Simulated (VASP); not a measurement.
# CaF in VASP: notebook, part 2 of 2

VASP 6.6.1.

### Step 3. Single point, PBE

This run uses another cell than the first one, of 14.61 Å³/atom.

File INCAR:

```
ALGO = Normal
EDIFF = 1E-6
ENCUT = 520
GGA = PE
ISIF = 2
ISMEAR = 0
LASPH = True
LCHARG = False
LREAL = False
LWAVE = False
NBANDS = 16
NELM = 100
PREC = Accurate
SIGMA = 0.1
```

File KPOINTS:

```
k-points
0
Gamma
  6 6 6
```

File POSCAR:

```
CaF
1.0
    1.7233665300      0.9949861300      2.8394008200
   -1.7233665300      0.9949861300      2.8394008200
    0.0000000000     -1.9899722600      2.8394008200
Ca F
1 1
Direct
    0.5000000000      0.5000000000      0.5000000000
    0.0000000000      0.0000000000      0.0000000000
```

Potentials or basis: VASP PAW PBE potentials, release 64 (Ca_sv, F).

On the command line:

```console
$ cat potpaw_PBE.64/Ca_sv/POTCAR potpaw_PBE.64/F/POTCAR > POTCAR
$ mpirun -np 1 vasp_std > vasp.out
```

OUTCAR:

```text
EDIFF = 1E-6
   ENCUT = 520
   GGA = PE
   ISIF = 2
   ISMEAR = 0
   LASPH = True
   LREAL = False
   NELM = 100
   PREC = Accurate

 ion  position               nearest neighbor table
   1  0.500  0.500  0.500-   2 2.44   2 2.44   2 2.44   2 2.44   2 2.44   2 2.44
   2  0.000  0.000  0.000-   1 2.44   1 2.44   1 2.44   1 2.44   1 2.44   1 2.44

  LATTYP: Found a trigonal (rhomboedric) cell.
 ALAT       =     3.4673024979
 COS(alpha) =     0.5059148069

  Lattice vectors:

 A1 = (   1.7233665300,   0.9949861300,   2.8394008200)
 A2 = (  -1.7233665300,   0.9949861300,   2.8394008200)
 A3 = (   0.0000000000,  -1.9899722600,   2.8394008200)

Analysis of symmetry for initial positions (statically):
=====================================================================
 Subroutine PRICEL returns:
 Original cell was already a primitive cell.

 Routine SETGRP: Setting up the symmetry group for a
 trigonal (rhombohedral) supercell.

 Subroutine GETGRP returns: Found 12 space group operations
 (whereof 12 operations were pure point group operations)
 out of a pool of 12 trial point group operations.

The static configuration has the point symmetry D_3d.

Analysis of symmetry for dynamics (positions and initial velocities):
=====================================================================
 Subroutine PRICEL returns:
 Original cell was already a primitive cell.

 Routine SETGRP: Setting up the symmetry group for a
 trigonal (rhombohedral) supercell.

 Subroutine GETGRP returns: Found 12 space group operations
 (whereof 12 operations were pure point group operations)
 out of a pool of 12 trial point group operations.

The dynamic configuration has the point symmetry D_3d.

 Subroutine INISYM returns: Found 12 space group operations
 (whereof 12 operations are pure point group operations),
 and found     1 'primitive' translations

----------------------------------------------------------------------------------------

                                     Primitive cell

  volume of cell :      29.2128

  direct lattice vectors                    reciprocal lattice vectors
     1.723366530  0.994986130  2.839400820     0.290129808  0.167506523  0.117395660
    -1.723366530  0.994986130  2.839400820    -0.290129808  0.167506523  0.117395660
     0.000000000 -1.989972260  2.839400820     0.000000000 -0.335013045  0.117395660

  length of vectors
     3.467302498  3.467302498  3.467302498     0.354986593  0.354986593  0.354986593

  position of ions in fractional coordinates (direct lattice)
     0.500000000  0.500000000  0.500000000
     0.000000000  0.000000000  0.000000000

  ion indices of the primitive-cell ions
   primitive index   ion index
                 1           1
                 2           2

----------------------------------------------------------------------------------------

 KPOINTS: k-points

Automatic generation of k-mesh.
 Grid dimensions read from file:
 generate k-points for:    6    6    6

 Generating k-lattice:

  Cartesian coordinates                     Fractional coordinates (reciprocal lattice)
     0.048354968  0.027917754  0.019565943     0.166666667  0.000000000  0.000000000
    -0.048354968  0.027917754  0.019565943     0.000000000  0.166666667  0.000000000
     0.000000000 -0.055835508  0.019565943     0.000000000  0.000000000  0.166666667

  Length of vectors
     0.059164432  0.059164432  0.059164432

  Shift w.r.t. Gamma in fractional coordinates (k-lattice)
     0.000000000  0.000000000  0.000000000

 Subroutine IBZKPT returns following result:
 ===========================================

 Found     32 irreducible k-points:

 Following reciprocal coordinates:
            Coordinates               Weight
  0.000000  0.000000  0.000000      1.000000
  0.166667 -0.000000  0.000000      6.000000
  0.333333 -0.000000  0.000000      6.000000
  0.500000  0.000000  0.000000      3.000000
  0.166667  0.166667  0.000000      6.000000
  0.333333  0.166667  0.000000     12.000000
[... 16 lines left out ...]
  0.500000  0.500000  0.166667      6.000000
 -0.333333  0.500000  0.166667     12.000000
 [... further k-points ...]
   k-points           NKPTS =     32   k-points in BZ     NKDIM =     32   number of bands    NBANDS=     16
   number of dos      NEDOS =    301   number of ions     NIONS =      2
   total plane-waves  NPLWV =  21952
   dimension x,y,z NGX =    28 NGY =   28 NGZ =   28
   dimension x,y,z NGXF=    56 NGYF=   56 NGZF=   56
   ions per type =               1   1
   NGX,Y,Z   is equivalent  to a cutoff of  13.43, 13.43, 13.43 a.u.
   NGXF,Y,Z  is equivalent  to a cutoff of  26.85, 26.85, 26.85 a.u.
 SYSTEM =  unknown system
   PREC   = accura    normal or accurate (medium, high low for compatibility)
   ISTART =      0    job   : 0-new  1-cont  2-samecut
   ICHARG =      2    charge: 1-file 2-atom 10-const
   ISPIN  =      1    spin polarized calculation?
   LNONCOLLINEAR =      F non collinear calculations
   LSORBIT =      F    spin-orbit coupling
   LASPH  =      T    aspherical Exc in radial PAW
   ENCUT  =  520.0 eV  38.22 Ry    6.18 a.u.   6.45  6.45  6.45*2*pi/ulx,y,z
   NELM   =    100;   NELMIN=  2; NELMDL= -5     # of ELM steps
   EDIFF  = 0.1E-05   stopping-criterion for ELM
   LREAL  =      F    real-space projection
   EDIFFG = 0.1E-04   stopping-criterion for IOM
   NSW    =      0    number of steps for IOM
   IBRION =     -1    ionic relax: 0-MD 1-quasi-New 2-CG
   NFREE  =      0    steps in history (QN), initial steepest desc. (CG)
   ISIF   =      2    stress and relaxation
   ISYM   =      2    0-nonsym 1-usesym 2-fastsym
   POTIM  = 0.5000    time-step for ionic-motion
   TEBEG  =    0.0;   TEEND  =   0.0 temperature during run
   PSTRESS=    0.0 pullay stress
   NELECT =      17.0000    total number of electrons
   NUPDOWN=      -1.0000    fix difference up-down
   EMIN   =  10.00;   EMAX   =-10.00  energy-range for DOS
   EFERMI =   0.00;   METHOD = LEGACY
   ISMEAR =     0;   SIGMA  =   0.10  broadening in eV -4-tet -1-fermi 0-gaus
   EFERMI_NEDOS =   21; number of points for ismear=-14 and -15
   IALGO  =     38    algorithm
   IMIX   =      4    mixing-type and parameters
     AMIX     =   0.40;   BMIX     =  1.00
     AMIX_MAG =   1.60;   BMIX_MAG =  1.00
  volume/ion in A,a.u.               =      14.61        98.57
  Fermi-wavevector in a.u.,A,eV,Ry     =   1.366785  2.582849 25.417067  1.868102
  Thomas-Fermi vector in A             =   2.492895
   LORBIT       =      0    0 simple, 1 ext, 2 COOP (PROOUT), +10 PAW based schemes
   GGA     = PE    functional components
   LHFCALC =     F    Hartree Fock is set to
   AEXX    =    0.0000 exact exchange contribution
   IVDW    =     0    specifies the selected vdW correction
   LEPSILON=     F    determine dielectric tensor
   LRPA    =     F    only Hartree local field effects (RPA)
 non-spin polarized calculation
 Gauss-broadening in eV      SIGMA  =   0.10
  energy-cutoff  :      520.00
  volume of cell :       29.21
 maximum number of plane-waves:       798
 NGX is ok and might be reduce to    28

 number of electron      17.0000010 magnetization

 Free energy of the ion-electron system (eV)
  ---------------------------------------------------
  ext. energy  EPLUGINS =         0.00000000
  ---------------------------------------------------
  free energy    TOTEN  =        -8.07026116 eV

  energy without entropy =       -8.05823452  energy(sigma->0) =       -8.06424784

 E-fermi :   6.9991     XC(G=0): -10.3287

 val. band max:        6.9742990504   @ k =   0.5000   0.3333   0.1667
 cond. band min:       7.0555770580   @ k =   0.3333   0.3333   0.3333
 fundamental gap:      0.0812780077
 Fermi energy:         6.9990754328

 k-point     1 :       0.0000    0.0000    0.0000
  band No.  band energies     occupation
      1     -35.3421      2.00000
      2     -20.4579      2.00000
      3     -16.1833      2.00000
      4     -16.1696      2.00000
      5     -16.1696      2.00000
      6      -1.5744      2.00000
[... 8 lines left out ...]
     15      16.2357      0.00000
     16      23.8437      0.00000
[... 419 lines left out ...]
 k-point    24 :      -0.3333    0.5000    0.1667
  band No.  band energies     occupation
      1     -35.2224      2.00000
      2     -20.4973      2.00000
      3     -16.6374      2.00000
      4     -16.4670      2.00000
      5     -16.2178      2.00000
      6      -2.0968      2.00000
[... 8 lines left out ...]
     15      14.4512      0.00000
     16      16.0629      0.00000

 [... further k-points ...]
[... 5 lines left out ...]
  --------------------------------------------------------------------------------------
  -------------------------------------------------------------------------------------
  Total        2.1699063      2.1699063      2.1760004      0.0000000      0.0000000      0.0000000
  in kB      119.0087572    119.0087572    119.3429910      0.0000000      0.0000000      0.0000000
  external PRESSURE =     119.1201685 kB  Pullay stress =       0.0000000 kB

 VOLUME and BASIS-vectors are now :
 -----------------------------------------------------------------------------
  energy-cutoff  :      520.00
  volume of cell :       29.21
      direct lattice vectors                 reciprocal lattice vectors
     1.723366530  0.994986130  2.839400820     0.290129808  0.167506523  0.117395660
    -1.723366530  0.994986130  2.839400820    -0.290129808  0.167506523  0.117395660
     0.000000000 -1.989972260  2.839400820     0.000000000 -0.335013045  0.117395660

 POSITION                                       TOTAL-FORCE (eV/Angst)
 -----------------------------------------------------------------------------------
      0.00000      0.00000      4.25910         0.000000      0.000000     -0.000000
      0.00000      0.00000      0.00000        -0.000000      0.000000      0.000000
 -----------------------------------------------------------------------------------
    total drift:                                0.000000     -0.000000      0.000000

  FREE ENERGIE OF THE ION-ELECTRON SYSTEM (eV)
  ---------------------------------------------------
  free  energy   TOTEN  =        -8.0702611587 eV

  energy  without entropy=       -8.0582345190  energy(sigma->0) =       -8.06424784
```

stdout:

```text
POSCAR found type information on POSCAR CaF
 POSCAR found :  2 types and       2 ions
 scaLAPACK will be used
 LDA part: xc-table for (Slater+PW92), standard interpolation
 POSCAR, INCAR and KPOINTS ok, starting setup
 FFT: planning ... GRIDC
 FFT: planning ... GRID_SOFT
 FFT: planning ... GRID
 WAVECAR not read
 entering main loop
```

Run time: 9.2 s. Hardware: 1 thread of Intel Xeon 8481C, shared host; peak memory 0.16 GiB.

Results:

| Property | Result |
| --- | --- |
| Free energy | -8.0703 eV |
| Pressure | 11.9 GPa |
| Band gap on the k mesh | zero (an odd number of electrons rules out a gap without spin polarisation) |

Caveat: the k points lie up to 0.37 Å⁻¹ apart, too coarse for converged energies and pressures of a metal; an odd number of electrons without spin polarisation forces a metal; a magnetic or distorted state may lie lower.

### Step 4. Relaxation of cell and atoms, PBE

This run uses another cell than the first one, of 14.61 Å³/atom.

File INCAR:

```
  PREC = Accurate
  ENCUT = 600
  EDIFF = 1E-6
  ISMEAR = 0
  SIGMA = 0.1
  LREAL = F
  LASPH = T
  NELM = 80
  ALGO = Normal
  ISIF = 3
  LWAVE = F
  LCHARG = F
  GGA = PE
  IBRION = 2
  NSW = 90
  EDIFFG = -0.04
```

File KPOINTS:

```
Automatic mesh
0
Gamma
  6 6 6
```

POSCAR is that of step 3.

Potentials or basis: VASP PAW PBE potentials, release 64 (Ca_sv, F).

On the command line:

```console
$ cat potpaw_PBE.64/Ca_sv/POTCAR potpaw_PBE.64/F/POTCAR > POTCAR
$ mpirun -np 1 vasp_std > vasp.out
```

OUTCAR:

```text
PREC = Accurate
   ENCUT = 600
   EDIFF = 1E-6
   ISMEAR = 0
   LREAL = F
   LASPH = T
   NELM = 80
   ISIF = 3
   GGA = PE
   IBRION = 2
   NSW = 90
   EDIFFG = -0.04

 ion  position               nearest neighbor table
   1  0.500  0.500  0.500-   2 2.44   2 2.44   2 2.44   2 2.44   2 2.44   2 2.44
   2  0.000  0.000  0.000-   1 2.44   1 2.44   1 2.44   1 2.44   1 2.44   1 2.44

  LATTYP: Found a trigonal (rhomboedric) cell.
 ALAT       =     3.4673024979
 COS(alpha) =     0.5059148069

  Lattice vectors:

 A1 = (   1.7233665300,   0.9949861300,   2.8394008200)
 A2 = (  -1.7233665300,   0.9949861300,   2.8394008200)
 A3 = (   0.0000000000,  -1.9899722600,   2.8394008200)

Analysis of symmetry for initial positions (statically):
[... 165 lines left out ...]

 number of electron      17.0000010 magnetization

 Free energy of the ion-electron system (eV)
  ---------------------------------------------------
  ext. energy  EPLUGINS =         0.00000000
  ---------------------------------------------------
  free energy    TOTEN  =        -8.07243065 eV

  energy without entropy =       -8.06040196  energy(sigma->0) =       -8.06641631

 E-fermi :   6.9985     XC(G=0): -10.3284

 val. band max:        6.9738105826   @ k =   0.5000   0.3333   0.1667
 cond. band min:       7.0544718725   @ k =   0.3333   0.3333   0.3333
 fundamental gap:      0.0806612898
 Fermi energy:         6.9984564071
[... 872 lines left out ...]
--------------------------------------- Ionic step        5  -------------------------------------------

 number of electron      17.0000014 magnetization

 Free energy of the ion-electron system (eV)
  ---------------------------------------------------
  ext. energy  EPLUGINS =         0.00000000
  ---------------------------------------------------
  free energy    TOTEN  =        -8.36157777 eV

  energy without entropy =       -8.35820133  energy(sigma->0) =       -8.35988955

 E-fermi :   5.1332     XC(G=0):  -9.2635

 val. band max:        5.0776363972   @ k =   0.3333   0.3333   0.0000
 cond. band min:       5.2583918158   @ k =   0.5000   0.3333   0.3333
 fundamental gap:      0.1807554186
 Fermi energy:         5.1332196705
[... 389 lines left out ...]
  FREE ENERGIE OF THE ION-ELECTRON SYSTEM (eV)
  ---------------------------------------------------
  free  energy   TOTEN  =        -8.3615777693 eV

  energy  without entropy=       -8.3582013335  energy(sigma->0) =       -8.35988955

 reached required accuracy - stopping structural energy minimisation
```

Run time: 25 s. Hardware: 1 thread of Intel Xeon 8481C, shared host; peak memory 0.17 GiB.

What came out:

```yaml
Free_energy: -8.3616 eV
Relaxed_volume: 18.54 Å³/atom
Relaxed_cell: a = 3.754 Å, b = 3.754 Å, c = 3.754 Å, α = 59.60°, β = 59.60°, γ = 59.60°
Space_group_after_relaxing_to_0.1_Å: Fm-3m (No. 225)
Energy_gained_by_relaxing: 144.6 meV/atom
Ionic_steps: 5
Pressure_after_relaxing: -0.1 GPa
Band_gap_on_the_k_mesh: zero (an odd number of electrons rules out a gap without spin polarisation)
```

The path:
```tsv
step	energy change (eV)	largest force (eV/Å)	pressure (GPa)	volume (Å³)
1	0.0000	0.0000	11.86	29.21
2	-0.2547	0.0000	3.93	34.03
3	-0.2844	0.0000	1.38	35.84
4	-0.2667	0.0000	-2.53	39.67
5	-0.2891	0.0000	-0.08	37.08
```

Final structure:
```cif
data_structure
_symmetry_space_group_name_H-M 'P 1'
_symmetry_Int_Tables_number 1
_cell_length_a 3.7544
_cell_length_b 3.7544
_cell_length_c 3.7544
_cell_angle_alpha 59.598
_cell_angle_beta 59.598
_cell_angle_gamma 59.598
_cell_volume 37.08
loop_
_atom_site_label
_atom_site_type_symbol
_atom_site_fract_x
_atom_site_fract_y
_atom_site_fract_z
_atom_site_occupancy
Ca1 Ca 0.50000 0.50000 0.50000 1
F1 F 0.00000 0.00000 0.00000 1
```

Levels at points of the mesh, in eV from the Fermi level:
| k point | band 7 | band 8 | band 9 | band 10 | band 11 | band 12 |
| --- | --- | --- | --- | --- | --- | --- |
| (0.00, 0.00, 0.00) | -7.44 | -7.44 | -2.85 | 1.25 | 1.32 | 1.32 |
| (0.50, 0.00, 0.00) | -7.81 | -7.79 | 0.22 | 1.37 | 2.38 | 2.45 |
| (0.50, 0.50, 0.00) | -7.63 | -7.61 | -0.76 | 1.22 | 2.79 | 3.34 |
| (0.50, 0.50, 0.50) | -7.78 | -7.78 | 0.19 | 1.35 | 2.40 | 2.40 |

Caveat: the k points lie up to 0.34 Å⁻¹ apart in the final cell, too coarse for converged energies and pressures of a metal; the volume moved by over 15 % at a fixed basis, so the end points are rough; an odd number of electrons without spin polarisation forces a metal; a magnetic or distorted state may lie lower.

### Step 5. Summary

```tsv
task	cell	k mesh	cutoff (eV)	gap on the mesh (eV)	pressure (GPa)	relaxed volume (Å³/atom)
relaxation of cell and atoms	relaxed from a = 3.739 Å, angles 60.0°, 2 atoms	18 × 18 × 18	600	none	0.0	18.72
single point	a = 3.467 Å, angles 59.6°, 2 atoms	6 × 6 × 6	520	none	11.9	-
relaxation of cell and atoms	relaxed from a = 3.467 Å, angles 59.6°, 2 atoms	6 × 6 × 6	600	none	-0.1	18.54
```

Alike in all rows: level PBE; potentials or basis VASP PAW PBE potentials, release 64 (Ca_sv, F); no spin polarisation; smearing gaussian 0.1 eV.

Caveats: some runs use coarse meshes; an odd number of electrons without spin polarisation forces a metal; a magnetic or distorted state may lie lower; the volume moved by over 15 % at a fixed basis, so the end points are rough (at least some runs).

Absolute energies hang on the potentials; compare differences alone.

The gap in the log of VASP goes by the Fermi energy; the results here count the filled bands.